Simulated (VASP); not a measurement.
# LiLaCdAs2 (P-6m2) in VASP: single point with PBE

Aim: the single point of LiLaCdAs2 with PBE.

Program: VASP 6.6.1. These are calculated values, not measurements. Logs are shortened: lines on timing, memory, paths and dates and some standing lists are left out, and cuts for length are marked.

## 1. The cell of the first run

It takes space group P-6m2 (No. 187, hexagonal). The conventional cell has a = 4.569 Å, b = 4.569 Å, c = 7.434 Å, α = 90.00°, β = 90.00°, γ = 120.00°. Li (site symmetry -6m2) has 2 As at 2.17 Å and 3 La at 2.64 Å within 2.9 Å. La (site symmetry -6m2) has 3 Li at 2.64 Å and 6 As at 3.42 Å within 3.5 Å. Within 4.0 Å of Cd (site symmetry -6m2) lie 6 As at 3.06 Å. Within 2.9 Å of As (site symmetry 3m) lie 1 Li at 2.17 Å.

The cell was generated, and may not be a known phase.

## 2. Single point, PBE

INCAR reads:

```
PREC     = Accurate       # precision mode
ENCUT    = 750            # plane-wave cutoff, eV
EDIFF    = 1E-6           # SCF threshold, eV
ISMEAR   = 0              # smearing method
SIGMA    = 0.2            # smearing width, eV
LREAL    = F              # projectors in reciprocal space
LASPH    = T              # aspherical terms in the spheres
NELM     = 200            # most SCF steps
ALGO     = Normal         # electronic algorithm
ISIF     = 2              # what is computed and relaxed
LWAVE    = F              # write WAVECAR
LCHARG   = F              # write CHGCAR
GGA      = PE             # functional
NBANDS   = 26             # bands
GGA_COMPAT= F            
LMAXMIX  = 6              # l up to which the mixer works
```

KPOINTS reads:

```
regular mesh
0
Gamma
  4 4 3
```

POSCAR reads:

```
LiLaCdAs2
1.0
    4.5688358483      0.0000000000      0.0000000000
   -2.2844179241      3.9567279103      0.0000000000
    0.0000000000      0.0000000000      7.4336435575
Li La Cd As
1 1 1 2
Direct
    0.0000000000      0.0000000000      0.5000000000
    0.6666666667      0.3333333333      0.5000000000
    0.3333333333      0.6666666667      0.0000000000
    0.0000000000      0.0000000000      0.2080609818
    0.0000000000      0.0000000000      0.7919390182
```

Potentials or basis: VASP PAW PBE potentials, release 64 (Li_sv, La, Cd, As).

Started as:

```bash
$ cat potpaw_PBE.64/Li_sv/POTCAR potpaw_PBE.64/La/POTCAR potpaw_PBE.64/Cd/POTCAR potpaw_PBE.64/As/POTCAR > POTCAR
$ mpirun -np 1 vasp_std > vasp.out
```

OUTCAR:

```text
PREC = Accurate
   ENCUT = 750
   EDIFF = 1E-6
   ISMEAR = 0
   LREAL = F
   LASPH = T
   NELM = 200
   ISIF = 2
   GGA = PE

 ion  position               nearest neighbor table
   1  0.000  0.000  0.500-   4 2.17   5 2.17   2 2.64   2 2.64   2 2.64
   2  0.667  0.333  0.500-   1 2.64   1 2.64   1 2.64
   3  0.333  0.667  0.000-   4 3.06   5 3.06   4 3.06   5 3.06   4 3.06   5 3.06
   4  0.000  0.000  0.208-   1 2.17   3 3.06   3 3.06   3 3.06
   5  0.000  0.000  0.792-   1 2.17   3 3.06   3 3.06   3 3.06

  LATTYP: Found a hexagonal cell.
 ALAT       =     4.5688358483
 C/A-ratio  =     1.6270323129

  Lattice vectors:

 A1 = (   4.5688358483,   0.0000000000,   0.0000000000)
 A2 = (  -2.2844179241,   3.9567279103,   0.0000000000)
 A3 = (   0.0000000000,   0.0000000000,   7.4336435575)

Analysis of symmetry for initial positions (statically):
=====================================================================
 Subroutine PRICEL returns:
 Original cell was already a primitive cell.

 Routine SETGRP: Setting up the symmetry group for a
 hexagonal supercell.

 Subroutine GETGRP returns: Found 12 space group operations
 (whereof 12 operations were pure point group operations)
 out of a pool of 24 trial point group operations.

The static configuration has the point symmetry D_3h.

Analysis of symmetry for dynamics (positions and initial velocities):
=====================================================================
 Subroutine PRICEL returns:
 Original cell was already a primitive cell.

 Routine SETGRP: Setting up the symmetry group for a
 hexagonal supercell.

 Subroutine GETGRP returns: Found 12 space group operations
 (whereof 12 operations were pure point group operations)
 out of a pool of 24 trial point group operations.

The dynamic configuration has the point symmetry D_3h.

 Subroutine INISYM returns: Found 12 space group operations
 (whereof 12 operations are pure point group operations),
 and found     1 'primitive' translations

----------------------------------------------------------------------------------------

                                     Primitive cell

  volume of cell :     134.3827

  direct lattice vectors                    reciprocal lattice vectors
     4.568835848  0.000000000  0.000000000     0.218874136  0.126367041  0.000000000
    -2.284417924  3.956727910  0.000000000     0.000000000  0.252734083  0.000000000
     0.000000000  0.000000000  7.433643557     0.000000000  0.000000000  0.134523534

  length of vectors
     4.568835848  4.568835848  7.433643557     0.252734083  0.252734083  0.134523534

  position of ions in fractional coordinates (direct lattice)
     0.000000000  0.000000000  0.500000000
     0.666666667  0.333333333  0.500000000
     0.333333333  0.666666667  0.000000000
     0.000000000  0.000000000  0.208060982
     0.000000000  0.000000000  0.791939018

  ion indices of the primitive-cell ions
   primitive index   ion index
                 1           1
                 2           2
                 3           3
                 4           4
                 5           5

----------------------------------------------------------------------------------------

 KPOINTS: regular mesh

Automatic generation of k-mesh.
 Grid dimensions read from file:
 generate k-points for:    4    4    3

 Generating k-lattice:

  Cartesian coordinates                     Fractional coordinates (reciprocal lattice)
     0.054718534  0.031591760  0.000000000     0.250000000  0.000000000  0.000000000
     0.000000000  0.063183521  0.000000000     0.000000000  0.250000000  0.000000000
     0.000000000  0.000000000  0.044841178     0.000000000  0.000000000  0.333333333

  Length of vectors
     0.063183521  0.063183521  0.044841178

  Shift w.r.t. Gamma in fractional coordinates (k-lattice)
     0.000000000  0.000000000  0.000000000

 Subroutine IBZKPT returns following result:
 ===========================================

 Found      8 irreducible k-points:

 Following reciprocal coordinates:
            Coordinates               Weight
  0.000000  0.000000  0.000000      1.000000
  0.250000  0.000000  0.000000      6.000000
  0.500000  0.000000  0.000000      3.000000
  0.250000  0.250000  0.000000      6.000000
  0.000000  0.000000  0.333333      2.000000
  0.250000  0.000000  0.333333     12.000000
  0.500000  0.000000  0.333333      6.000000
  0.250000  0.250000  0.333333     12.000000
   k-points           NKPTS =      8   k-points in BZ     NKDIM =      8   number of bands    NBANDS=     26
   number of dos      NEDOS =    301   number of ions     NIONS =      5
   total plane-waves  NPLWV = 123480
   dimension x,y,z NGX =    42 NGY =   42 NGZ =   70
   dimension x,y,z NGXF=    84 NGYF=   84 NGZF=  140
   ions per type =               1   1   1   2
   NGX,Y,Z   is equivalent  to a cutoff of  15.28, 15.28, 15.65 a.u.
   NGXF,Y,Z  is equivalent  to a cutoff of  30.57, 30.57, 31.31 a.u.
 SYSTEM =  unknown system
   PREC   = accura    normal or accurate (medium, high low for compatibility)
   ISTART =      0    job   : 0-new  1-cont  2-samecut
   ICHARG =      2    charge: 1-file 2-atom 10-const
   ISPIN  =      1    spin polarized calculation?
   LNONCOLLINEAR =      F non collinear calculations
   LSORBIT =      F    spin-orbit coupling
   LASPH  =      T    aspherical Exc in radial PAW
   ENCUT  =  750.0 eV  55.12 Ry    7.42 a.u.  10.20 10.20 16.60*2*pi/ulx,y,z
   NELM   =    200;   NELMIN=  2; NELMDL= -5     # of ELM steps
   EDIFF  = 0.1E-05   stopping-criterion for ELM
   LREAL  =      F    real-space projection
   EDIFFG = 0.1E-04   stopping-criterion for IOM
   NSW    =      0    number of steps for IOM
   IBRION =     -1    ionic relax: 0-MD 1-quasi-New 2-CG
   NFREE  =      0    steps in history (QN), initial steepest desc. (CG)
   ISIF   =      2    stress and relaxation
   ISYM   =      2    0-nonsym 1-usesym 2-fastsym
   POTIM  = 0.5000    time-step for ionic-motion
   TEBEG  =    0.0;   TEEND  =   0.0 temperature during run
   PSTRESS=    0.0 pullay stress
   NELECT =      36.0000    total number of electrons
   NUPDOWN=      -1.0000    fix difference up-down
   EMIN   =  10.00;   EMAX   =-10.00  energy-range for DOS
   EFERMI =   0.00;   METHOD = LEGACY
   ISMEAR =     0;   SIGMA  =   0.20  broadening in eV -4-tet -1-fermi 0-gaus
   EFERMI_NEDOS =   21; number of points for ismear=-14 and -15
   IALGO  =     38    algorithm
   IMIX   =      4    mixing-type and parameters
     AMIX     =   0.40;   BMIX     =  1.00
     AMIX_MAG =   1.60;   BMIX_MAG =  1.00
  volume/ion in A,a.u.               =      26.88       181.37
  Fermi-wavevector in a.u.,A,eV,Ry     =   1.055345  1.994313 15.153534  1.113753
  Thomas-Fermi vector in A             =   2.190540
   LORBIT       =      0    0 simple, 1 ext, 2 COOP (PROOUT), +10 PAW based schemes
   GGA     = PE    functional components
   LHFCALC =     F    Hartree Fock is set to
   AEXX    =    0.0000 exact exchange contribution
   IVDW    =     0    specifies the selected vdW correction
   LEPSILON=     F    determine dielectric tensor
   LRPA    =     F    only Hartree local field effects (RPA)
 non-spin polarized calculation
 Gauss-broadening in eV      SIGMA  =   0.20
  energy-cutoff  :      750.00
  volume of cell :      134.38
 maximum number of plane-waves:      6315
 NGX is ok and might be reduce to    42

 number of electron      36.0000003 magnetization

 Free energy of the ion-electron system (eV)
  ---------------------------------------------------
  ext. energy  EPLUGINS =         0.00000000
  ---------------------------------------------------
  free energy    TOTEN  =       -16.52514235 eV

  energy without entropy =      -16.45373121  energy(sigma->0) =      -16.48943678

 E-fermi :   3.5498     XC(G=0):  -9.0028

 val. band max:        3.5215948815   @ k =   0.2500   0.2500   0.0000
 cond. band min:       3.6073823253   @ k =   0.2500   0.0000   0.0000
 fundamental gap:      0.0857874438
 Fermi energy:         3.5498304159

 k-point     1 :       0.0000    0.0000    0.0000
  band No.  band energies     occupation
      1     -42.3213      2.00000
      2     -29.6272      2.00000
      3     -13.3278      2.00000
      4     -13.3278      2.00000
      5     -13.2999      2.00000
      6      -7.0462      2.00000
[... 18 lines left out ...]
     25       5.3222      0.00000
     26       5.3652      0.00000

 k-point     2 :       0.2500    0.0000    0.0000
  band No.  band energies     occupation
      1     -42.3209      2.00000
      2     -29.6250      2.00000
      3     -13.4133      2.00000
      4     -13.3551      2.00000
      5     -13.2722      2.00000
      6      -6.8427      2.00000
[... 18 lines left out ...]
     25       5.2681      0.00000
     26       5.2770      0.00000

 k-point     3 :       0.5000    0.0000    0.0000
  band No.  band energies     occupation
      1     -42.3205      2.00000
      2     -29.6228      2.00000
      3     -13.4960      2.00000
      4     -13.3820      2.00000
      5     -13.2442      2.00000
      6      -6.6375      2.00000
[... 18 lines left out ...]
     25       5.2555      0.00000
     26       5.2804      0.00000

 k-point     4 :       0.2500    0.2500    0.0000
  band No.  band energies     occupation
      1     -42.3205      2.00000
      2     -29.6228      2.00000
      3     -13.4693      2.00000
      4     -13.4098      2.00000
      5     -13.2443      2.00000
      6      -6.6399      2.00000
[... 18 lines left out ...]
     25       5.2145      0.00000
     26       5.3275      0.00000

 k-point     5 :       0.0000    0.0000    0.3333
  band No.  band energies     occupation
      1     -42.3213      2.00000
      2     -29.6272      2.00000
      3     -13.3278      2.00000
      4     -13.3278      2.00000
      5     -13.3017      2.00000
      6      -6.9597      2.00000
[... 18 lines left out ...]
     25       5.2884      0.00000
     26       5.2884      0.00000

 k-point     6 :       0.2500    0.0000    0.3333
  band No.  band energies     occupation
      1     -42.3209      2.00000
      2     -29.6250      2.00000
      3     -13.4130      2.00000
      4     -13.3551      2.00000
      5     -13.2732      2.00000
      6      -6.8442      2.00000
[... 18 lines left out ...]
     25       5.2394      0.00000
     26       5.2893      0.00000

 k-point     7 :       0.5000    0.0000    0.3333
  band No.  band energies     occupation
      1     -42.3205      2.00000
      2     -29.6228      2.00000
      3     -13.4956      2.00000
      4     -13.3820      2.00000
      5     -13.2445      2.00000
      6      -6.7378      2.00000
[... 18 lines left out ...]
     25       5.2494      0.00000
     26       5.3047      0.00000

 k-point     8 :       0.2500    0.2500    0.3333
  band No.  band energies     occupation
      1     -42.3205      2.00000
      2     -29.6228      2.00000
      3     -13.4690      2.00000
      4     -13.4097      2.00000
      5     -13.2446      2.00000
      6      -6.7374      2.00000
[... 18 lines left out ...]
     25       5.2258      0.00000
     26       5.3435      0.00000

------------------------ aborting loop because EDIFF is reached ----------------------------------------

  FORCE on cell =-STRESS in cart. coord.  units (eV):
  Direction    XX          YY          ZZ          XY          YZ          ZX
  --------------------------------------------------------------------------------------
  -------------------------------------------------------------------------------------
  Total       -0.2275415     -0.2275415     -0.2021685     -0.0000000      0.0000000      0.0000000
  in kB       -2.7128623     -2.7128623     -2.4103526     -0.0000000      0.0000000      0.0000000
  external PRESSURE =      -2.6120257 kB  Pullay stress =       0.0000000 kB

 VOLUME and BASIS-vectors are now :
 -----------------------------------------------------------------------------
  energy-cutoff  :      750.00
  volume of cell :      134.38
      direct lattice vectors                 reciprocal lattice vectors
     4.568835848  0.000000000  0.000000000     0.218874136  0.126367041  0.000000000
    -2.284417924  3.956727910  0.000000000     0.000000000  0.252734083  0.000000000
     0.000000000  0.000000000  7.433643557     0.000000000  0.000000000  0.134523534

 POSITION                                       TOTAL-FORCE (eV/Angst)
 -----------------------------------------------------------------------------------
      0.00000      0.00000      3.71682         0.000000     -0.000000      0.000000
      2.28442      1.31891      3.71682        -0.000000     -0.000000      0.000000
     -0.00000      2.63782      0.00000         0.000000     -0.000000      0.000000
      0.00000      0.00000      1.54665         0.000000     -0.000000     -0.031911
      0.00000      0.00000      5.88699         0.000000      0.000000      0.031911
 -----------------------------------------------------------------------------------
    total drift:                               -0.000000      0.000000     -0.000000

  FREE ENERGIE OF THE ION-ELECTRON SYSTEM (eV)
  ---------------------------------------------------
  free  energy   TOTEN  =       -16.5251423523 eV

  energy  without entropy=      -16.4537312086  energy(sigma->0) =      -16.48943678
```

It took 1.8 min on 1 thread of Intel Xeon 8481C, shared host; peak memory 0.4 GiB.

What came out:

| Property | Result |
| --- | --- |
| Free energy | -16.5251 eV |
| Pressure | -0.3 GPa |
| Largest force | 0.032 eV/Å |
| Band gap on the k mesh | zero (bands 18 and 19 overlap by 0.07 eV) |

Forces in eV/Å, atoms in the order of the input:
```
Li   0.000  0.000  0.000
La   0.000  0.000  0.000
Cd   0.000  0.000  0.000
As   0.000  0.000 -0.032
As   0.000  0.000  0.032
```

Caveat: the k points lie up to 0.40 Å⁻¹ apart; semilocal functionals underestimate gaps, and a narrow one can read as zero; spin-orbit coupling is left out, which moves the levels of the heavy elements.

The gap in the log of VASP goes by the Fermi energy; the results here count the filled bands.